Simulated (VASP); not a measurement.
HgTe: single point with PBE

The system is HgTe.

```
Hg Te
1.0
     1.26043    3.96135    3.96135
     3.96135    1.26043    3.96135
     3.96135    3.96135    1.26043
Hg Te
1 1
Direct
  0.00000 0.00000 0.00000
  0.75000 0.75000 0.75000
```

This cell differs from its parent crystal: ratio of the length along [111] to the lengths across it x 1.7, volume and fractional coordinates fixed.

| Property | Result |
| --- | --- |
| Program | VASP 6.6.1 |
| Task | single point |
| Functional | PBE |
| Potentials or basis | VASP PAW PBE potentials, release 64 (Hg, Te) |
| Cutoff | 520 eV |
| k mesh | 14 × 14 × 14 |
| Occupations | gaussian, width 0.15 eV |
| Spin | no spin polarisation |

```
Pressure               : 16.9 GPa
Largest force          : 2.783 eV/Å
Band gap on the k mesh : zero (bands 9 and 10 overlap by 1.05 eV)
```

Forces on the atoms (eV/Å):
```
Hg  -1.606 -1.606 -1.606
Te   1.606  1.606  1.606
```

Stress tensor (GPa, compression positive):
```
16.90 -5.64 -5.64
-5.64 16.90 -5.64
-5.64 -5.64 16.90
```

Levels at points of the mesh, in eV from the Fermi level:
```
           k point  band 5  band 6  band 7  band 8  band 9  band 10  band 11  band 12  band 13  band 14
(0.00, 0.00, 0.00)   -7.72   -7.72   -4.20   -0.96    0.69     0.69     4.17     6.23     6.23     8.27
(0.50, 0.00, 0.00)   -7.51   -7.11   -6.12   -2.53   -1.05    -0.36     4.00     4.87     5.46     6.30
(0.50, 0.50, 0.00)   -7.51   -7.16   -6.08   -3.04   -1.21     0.15     3.37     4.64     7.44     7.84
(0.50, 0.50, 0.50)   -7.72   -7.72   -5.51    0.58    0.58     2.08     3.88     6.40     6.40     6.81
```

Run time: 17 min on 1 thread of Intel Xeon 8259CL, with other jobs on the host, peak memory 0.55 GiB.

Caveat: the cell stands under pressure; spin-orbit coupling is left out, which moves the levels of the heavy elements; forces of over 1 eV/Å act on the atoms, so gaps and moduli don't describe the material at rest.
